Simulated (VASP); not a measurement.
# Te2Mo (P6_3/mmc) in VASP: settings compared

Te2Mo is run at these levels: PBE, PBE+U; tasks: single point.

All numbers are computed with VASP 6.6.1; they aren't measurements. Logs are shortened: lines on timing, memory, paths and dates and some standing lists are left out, and cuts for length are marked.

## Step 1: The cell of the first run

Symmetry: P6_3/mmc, No. 194, hexagonal system. Conventional cell: a = 3.557 Å, b = 3.557 Å, c = 15.344 Å, α = 90.00°, β = 90.00°, γ = 120.00°. Te (site symmetry 3m) has 3 Mo at 2.74 Å and 7 Te at 3.56 to 3.62 Å within 3.7 Å. Within 3.6 Å of Mo (site symmetry -6m2) lie 6 Te at 2.74 Å and 6 Mo at 3.56 Å.

## Step 2: Single point, PBE

INCAR reads:

```
SYSTEM = Te2Mo
ALGO = Normal ; EDIFF = 1E-6
ENCUT = 500 ; GGA = PE
GGA_COMPAT = .FALSE. ; ISIF = 2
ISMEAR = 0 ; LASPH = .TRUE.
LCHARG = .FALSE. ; LREAL = .FALSE.
LWAVE = .FALSE. ; NBANDS = 35
NELM = 120 ; PREC = Accurate
SIGMA = 0.01
```

KPOINTS reads:

```
k-points
0
G
  12 12 2
  0 0 0
```

POSCAR reads:

```
Te2Mo
1.0
    3.5567821897      0.0000000000      0.0000000000
   -1.7783910948      3.0802637320      0.0000000000
    0.0000000000      0.0000000000     15.3436383153
Te Mo
4 2
Direct
    0.3333333333      0.6666666667      0.6321602897
    0.6666666667      0.3333333333      0.1321602897
    0.3333333333      0.6666666667      0.8678397103
    0.6666666667      0.3333333333      0.3678397103
    0.3333333333      0.6666666667      0.2500000000
    0.6666666667      0.3333333333      0.7500000000
```

Potentials or basis: VASP PAW PBE potentials, release 64 (Te, Mo_sv).

Command:

```console
$ cat potpaw_PBE.64/Te/POTCAR potpaw_PBE.64/Mo_sv/POTCAR > POTCAR
$ mpirun -np 1 vasp_std > vasp.out
```

OUTCAR:

```text
SYSTEM = Te2Mo
   EDIFF = 1E-6
   ENCUT = 500
   GGA = PE
   ISIF = 2
   ISMEAR = 0
   LASPH = .TRUE.
   LREAL = .FALSE.
   NELM = 120
   PREC = Accurate

 ion  position               nearest neighbor table
   1  0.333  0.667  0.632-   6 2.74   6 2.74   6 2.74   3 3.62
   2  0.667  0.333  0.132-   5 2.74   5 2.74   5 2.74   4 3.62
   3  0.333  0.667  0.868-   6 2.74   6 2.74   6 2.74   1 3.62
   4  0.667  0.333  0.368-   5 2.74   5 2.74   5 2.74   2 3.62
   5  0.333  0.667  0.250-   2 2.74   4 2.74   2 2.74   4 2.74   2 2.74   4 2.74
   6  0.667  0.333  0.750-   1 2.74   3 2.74   1 2.74   3 2.74   1 2.74   3 2.74

  LATTYP: Found a hexagonal cell.
 ALAT       =     3.5567821897
 C/A-ratio  =     4.3139100167

  Lattice vectors:

 A1 = (   3.5567821897,   0.0000000000,   0.0000000000)
 A2 = (  -1.7783910948,   3.0802637320,   0.0000000000)
 A3 = (   0.0000000000,   0.0000000000,  15.3436383153)

Analysis of symmetry for initial positions (statically):
=====================================================================
 Subroutine PRICEL returns:
 Original cell was already a primitive cell.

 Routine SETGRP: Setting up the symmetry group for a
 hexagonal supercell.

 Subroutine GETGRP returns: Found 24 space group operations
 (whereof 12 operations were pure point group operations)
 out of a pool of 24 trial point group operations.

The static configuration has the point symmetry D_3d.
 The point group associated with its full space group is D_6h.

Analysis of symmetry for dynamics (positions and initial velocities):
=====================================================================
 Subroutine PRICEL returns:
 Original cell was already a primitive cell.

 Routine SETGRP: Setting up the symmetry group for a
 hexagonal supercell.

 Subroutine GETGRP returns: Found 24 space group operations
 (whereof 12 operations were pure point group operations)
 out of a pool of 24 trial point group operations.

The dynamic configuration has the point symmetry D_3d.
 The point group associated with its full space group is D_6h.

 Subroutine INISYM returns: Found 24 space group operations
 (whereof 12 operations are pure point group operations),
 and found     1 'primitive' translations

----------------------------------------------------------------------------------------

                                     Primitive cell

  volume of cell :     168.1022

  direct lattice vectors                    reciprocal lattice vectors
     3.556782190  0.000000000  0.000000000     0.281153005  0.162323763  0.000000000
    -1.778391095  3.080263732  0.000000000     0.000000000  0.324647526  0.000000000
     0.000000000  0.000000000 15.343638315     0.000000000  0.000000000  0.065173590

  length of vectors
     3.556782190  3.556782190 15.343638315     0.324647526  0.324647526  0.065173590

  position of ions in fractional coordinates (direct lattice)
     0.333333333  0.666666667  0.632160290
     0.666666667  0.333333333  0.132160290
     0.333333333  0.666666667  0.867839710
     0.666666667  0.333333333  0.367839710
     0.333333333  0.666666667  0.250000000
     0.666666667  0.333333333  0.750000000

  ion indices of the primitive-cell ions
   primitive index   ion index
                 1           1
                 2           2
                 3           3
                 4           4
                 5           5
                 6           6

----------------------------------------------------------------------------------------

 KPOINTS: k-points

Automatic generation of k-mesh.
 Grid dimensions read from file:
 generate k-points for:   12   12    2

 Generating k-lattice:

  Cartesian coordinates                     Fractional coordinates (reciprocal lattice)
     0.023429417  0.013526980  0.000000000     0.083333333  0.000000000  0.000000000
     0.000000000  0.027053960  0.000000000     0.000000000  0.083333333  0.000000000
     0.000000000  0.000000000  0.032586795     0.000000000  0.000000000  0.500000000

  Length of vectors
     0.027053960  0.027053960  0.032586795

  Shift w.r.t. Gamma in fractional coordinates (k-lattice)
     0.000000000  0.000000000  0.000000000

 Subroutine IBZKPT returns following result:
 ===========================================

 Found     38 irreducible k-points:

 Following reciprocal coordinates:
            Coordinates               Weight
  0.000000  0.000000  0.000000      1.000000
  0.083333 -0.000000  0.000000      6.000000
  0.166667 -0.000000  0.000000      6.000000
  0.250000 -0.000000  0.000000      6.000000
  0.333333 -0.000000  0.000000      6.000000
  0.416667 -0.000000  0.000000      6.000000
[... 16 lines left out ...]
  0.250000 -0.000000  0.500000      6.000000
  0.333333 -0.000000  0.500000      6.000000
 [... further k-points ...]
   k-points           NKPTS =     38   k-points in BZ     NKDIM =     38   number of bands    NBANDS=     35
   number of dos      NEDOS =    301   number of ions     NIONS =      6
   total plane-waves  NPLWV =  87808
   dimension x,y,z NGX =    28 NGY =   28 NGZ =  112
   dimension x,y,z NGXF=    56 NGYF=   56 NGZF=  224
   ions per type =               4   2
   NGX,Y,Z   is equivalent  to a cutoff of  13.09, 13.09, 12.14 a.u.
   NGXF,Y,Z  is equivalent  to a cutoff of  26.17, 26.17, 24.27 a.u.
 SYSTEM =  Te2Mo
   PREC   = accura    normal or accurate (medium, high low for compatibility)
   ISTART =      0    job   : 0-new  1-cont  2-samecut
   ICHARG =      2    charge: 1-file 2-atom 10-const
   ISPIN  =      1    spin polarized calculation?
   LNONCOLLINEAR =      F non collinear calculations
   LSORBIT =      F    spin-orbit coupling
   LASPH  =      T    aspherical Exc in radial PAW
   ENCUT  =  500.0 eV  36.75 Ry    6.06 a.u.   6.48  6.48 27.97*2*pi/ulx,y,z
   NELM   =    120;   NELMIN=  2; NELMDL= -5     # of ELM steps
   EDIFF  = 0.1E-05   stopping-criterion for ELM
   LREAL  =      F    real-space projection
   EDIFFG = 0.1E-04   stopping-criterion for IOM
   NSW    =      0    number of steps for IOM
   IBRION =     -1    ionic relax: 0-MD 1-quasi-New 2-CG
   NFREE  =      0    steps in history (QN), initial steepest desc. (CG)
   ISIF   =      2    stress and relaxation
   ISYM   =      2    0-nonsym 1-usesym 2-fastsym
   POTIM  = 0.5000    time-step for ionic-motion
   TEBEG  =    0.0;   TEEND  =   0.0 temperature during run
   PSTRESS=    0.0 pullay stress
   NELECT =      52.0000    total number of electrons
   NUPDOWN=      -1.0000    fix difference up-down
   EMIN   =  10.00;   EMAX   =-10.00  energy-range for DOS
   EFERMI =   0.00;   METHOD = LEGACY
   ISMEAR =     0;   SIGMA  =   0.01  broadening in eV -4-tet -1-fermi 0-gaus
   EFERMI_NEDOS =   21; number of points for ismear=-14 and -15
   IALGO  =     38    algorithm
   IMIX   =      4    mixing-type and parameters
     AMIX     =   0.40;   BMIX     =  1.00
     AMIX_MAG =   1.60;   BMIX_MAG =  1.00
  volume/ion in A,a.u.               =      28.02       189.07
  Fermi-wavevector in a.u.,A,eV,Ry     =   1.107180  2.092266 16.678659  1.225847
  Thomas-Fermi vector in A             =   2.243690
   LORBIT       =      0    0 simple, 1 ext, 2 COOP (PROOUT), +10 PAW based schemes
   GGA     = PE    functional components
   LHFCALC =     F    Hartree Fock is set to
   AEXX    =    0.0000 exact exchange contribution
   IVDW    =     0    specifies the selected vdW correction
   LEPSILON=     F    determine dielectric tensor
   LRPA    =     F    only Hartree local field effects (RPA)
 non-spin polarized calculation
 Gauss-broadening in eV      SIGMA  =   0.01
  energy-cutoff  :      500.00
  volume of cell :      168.10
 maximum number of plane-waves:      4340
 NGX is ok and might be reduce to    28

 number of electron      51.9999998 magnetization

 Free energy of the ion-electron system (eV)
  ---------------------------------------------------
  ext. energy  EPLUGINS =         0.00000000
  ---------------------------------------------------
  free energy    TOTEN  =       -36.07528886 eV

  energy without entropy =      -36.07528886  energy(sigma->0) =      -36.07528886

 E-fermi :   6.6942     XC(G=0):  -9.7228

 val. band max:        6.6217809607   @ k =   0.3333   0.3333   0.0000
 cond. band min:       7.6433105284   @ k =   0.2500   0.1667   0.0000
 fundamental gap:      1.0215295677
 Fermi energy:         6.6942469114

 k-point     1 :       0.0000    0.0000    0.0000
  band No.  band energies     occupation
      1     -54.1093      2.00000
      2     -54.1093      2.00000
      3     -28.2540      2.00000
      4     -28.2540      2.00000
      5     -28.1519      2.00000
      6     -28.1519      2.00000
[... 27 lines left out ...]
     34       9.9282      0.00000
     35      11.7320      0.00000

 k-point     2 :       0.0833   -0.0000    0.0000
  band No.  band energies     occupation
      1     -54.1088      2.00000
      2     -54.1087      2.00000
      3     -28.2524      2.00000
      4     -28.2524      2.00000
      5     -28.1596      2.00000
      6     -28.1596      2.00000
[... 27 lines left out ...]
     34       9.7333      0.00000
     35      12.0682      0.00000

 k-point     3 :       0.1667   -0.0000    0.0000
  band No.  band energies     occupation
      1     -54.1072      2.00000
      2     -54.1072      2.00000
      3     -28.2478      2.00000
      4     -28.2478      2.00000
      5     -28.1806      2.00000
      6     -28.1806      2.00000
[... 27 lines left out ...]
     34       9.9310      0.00000
     35      12.3476      0.00000

 k-point     4 :       0.2500   -0.0000    0.0000
  band No.  band energies     occupation
      1     -54.1052      2.00000
      2     -54.1052      2.00000
      3     -28.2415      2.00000
      4     -28.2415      2.00000
      5     -28.2092      2.00000
      6     -28.2092      2.00000
[... 27 lines left out ...]
     34      10.1201      0.00000
     35      12.4386      0.00000

 k-point     5 :       0.3333   -0.0000    0.0000
  band No.  band energies     occupation
      1     -54.1031      2.00000
      2     -54.1031      2.00000
      3     -28.2375      2.00000
      4     -28.2375      2.00000
      5     -28.2352      2.00000
      6     -28.2352      2.00000
[... 638 lines left out ...]
 k-point    22 :       0.1667   -0.0000    0.5000
  band No.  band energies     occupation
      1     -54.1072      2.00000
      2     -54.1072      2.00000
      3     -28.2478      2.00000
      4     -28.2478      2.00000
      5     -28.1806      2.00000
      6     -28.1806      2.00000
[... 27 lines left out ...]
     34       9.8833      0.00000
     35      12.9370      0.00000

 k-point    23 :       0.2500   -0.0000    0.5000
  band No.  band energies     occupation
      1     -54.1052      2.00000
      2     -54.1052      2.00000
      3     -28.2415      2.00000
      4     -28.2415      2.00000
      5     -28.2092      2.00000
      6     -28.2092      2.00000
[... 27 lines left out ...]
     34      10.0486      0.00000
     35      12.8240      0.00000

 k-point    24 :       0.3333   -0.0000    0.5000
  band No.  band energies     occupation
      1     -54.1031      2.00000
      2     -54.1031      2.00000
      3     -28.2375      2.00000
      4     -28.2375      2.00000
      5     -28.2352      2.00000
      6     -28.2352      2.00000
[... 27 lines left out ...]
     34      10.1518      0.00000
     35      12.0561      0.00000

 [... further k-points ...]

------------------------ aborting loop because EDIFF is reached ----------------------------------------

  FORCE on cell =-STRESS in cart. coord.  units (eV):
  Direction    XX          YY          ZZ          XY          YZ          ZX
  --------------------------------------------------------------------------------------
  -------------------------------------------------------------------------------------
  Total       -0.0171250     -0.0171250      0.0734759     -0.0000000     -0.0000000     -0.0000000
  in kB       -0.1632183     -0.1632183      0.7002968     -0.0000000     -0.0000000     -0.0000000
  external PRESSURE =       0.1246201 kB  Pullay stress =       0.0000000 kB

 VOLUME and BASIS-vectors are now :
 -----------------------------------------------------------------------------
  energy-cutoff  :      500.00
  volume of cell :      168.10
      direct lattice vectors                 reciprocal lattice vectors
     3.556782190  0.000000000  0.000000000     0.281153005  0.162323763  0.000000000
    -1.778391095  3.080263732  0.000000000     0.000000000  0.324647526  0.000000000
     0.000000000  0.000000000 15.343638315     0.000000000  0.000000000  0.065173590

 POSITION                                       TOTAL-FORCE (eV/Angst)
 -----------------------------------------------------------------------------------
     -0.00000      2.05351      9.69964        -0.000000      0.000000     -0.012280
      1.77839      1.02675      2.02782        -0.000000      0.000000     -0.012280
     -0.00000      2.05351     13.31582        -0.000000      0.000000      0.012280
      1.77839      1.02675      5.64400        -0.000000      0.000000      0.012280
     -0.00000      2.05351      3.83591         0.000000     -0.000000      0.000000
      1.77839      1.02675     11.50773         0.000000     -0.000000      0.000000
 -----------------------------------------------------------------------------------
    total drift:                                0.000000     -0.000000      0.000000

  FREE ENERGIE OF THE ION-ELECTRON SYSTEM (eV)
  ---------------------------------------------------
  free  energy   TOTEN  =       -36.0752888565 eV

  energy  without entropy=      -36.0752888565  energy(sigma->0) =      -36.07528886
```

Wall time 4.2 min (1 thread of Oxide Virtual Turin-like, shared host); peak memory 0.36 GiB.

Results:

| Quantity | Value |
| --- | --- |
| Free energy | -36.0753 eV |
| Pressure | 0.0 GPa |
| Largest force | 0.012 eV/Å |
| Band gap on the k mesh | 1.02 eV (least direct gap 1.03 eV) |

Forces in eV/Å, atoms in the order of the input:
```
Te   0.000  0.000 -0.012
Te   0.000  0.000 -0.012
Te   0.000  0.000  0.012
Te   0.000  0.000  0.012
Mo   0.000  0.000  0.000
Mo   0.000  0.000  0.000
```

Caveat: spin-orbit coupling is left out, which moves the levels of the heavy elements; this functional lacks dispersion, which binds layers or chains, so the pressure and a relaxed spacing across them are unreliable.

(Part 1 of 2 ends here.)
